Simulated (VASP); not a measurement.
Crystal: ZnBrF.

```
Zn Br F
1.0
     1.62962    0.94086    5.19094
    -1.62962    0.94086    5.19094
     0.00000   -1.88172    5.19094
Zn Br F
1 1 1
Cartesian
  0.0000 0.0000 0.0000
  0.0000 0.0000 11.6796
  0.0000 0.0000 3.8932
```

| Item | Value |
| --- | --- |
| Program | VASP 6.6.1 |
| Task | relaxation of cell and atoms |
| Functional | PBEsol |
| Potentials or basis | VASP PAW PBE potentials, release 64 (Zn, Br, F) |
| Cutoff | 600 eV |
| k mesh | 9 × 9 × 9 |
| Occupations | gaussian, width 0.1 eV |
| Spin | no spin polarisation |

At the start: pressure 14.2 GPa; volume 15.92 Å³/atom.

Where does the relaxation end?

Over 10 steps the energy falls by 261.8 meV/atom and the volume is 17.67 Å³/atom (+11.0 %); space group R3m (No. 160, to 0.1 Å) before and after.

Step by step:
```
step  energy change (eV)  largest force (eV/Å)  pressure (GPa)  volume (Å³)
   1              0.0000                3.5421           14.22        47.75
   2             -0.5128                1.2592           -6.88        58.15
   3             -0.5948                1.2447           -2.79        54.72
   4             -0.7218                0.7495           -1.02        53.30
   5             -0.7745                0.1139            2.06        51.39
   6             -0.7754                0.1487            1.65        51.59
   7             -0.7835                0.1369           -0.18        52.86
   8             -0.7836                0.1186            0.00        52.74
   9             -0.7846                0.0785           -0.01        52.87
  10             -0.7853                0.0324            0.11        53.01
```

Final structure:
```xyz
3
Lattice="1.7435 1.0066 5.0340 -1.7435 1.0066 5.0340 0.0000 -2.0132 5.0340" Properties=species:S:1:pos:R:3 pbc="T T T"
Zn    0.0000    0.0000   14.8662
Br    0.0000    0.0000   11.3681
F     0.0000    0.0000    3.9697
```

Caveat: the PAW data sets were made with another functional, which shifts forces and pressure a little; the relaxation stopped at a loose force limit of 0.05 eV/Å, so its end isn't a converged minimum.

The PBEsol cell relaxation behind this (3 atoms in its input) took 15 min of wall time on one MPI rank of Intel Xeon Platinum 8559C (Emerald Rapids). The command was `mpirun -np 1 vasp_std > vasp.out`. The host was shared with other jobs, which can slow a run.
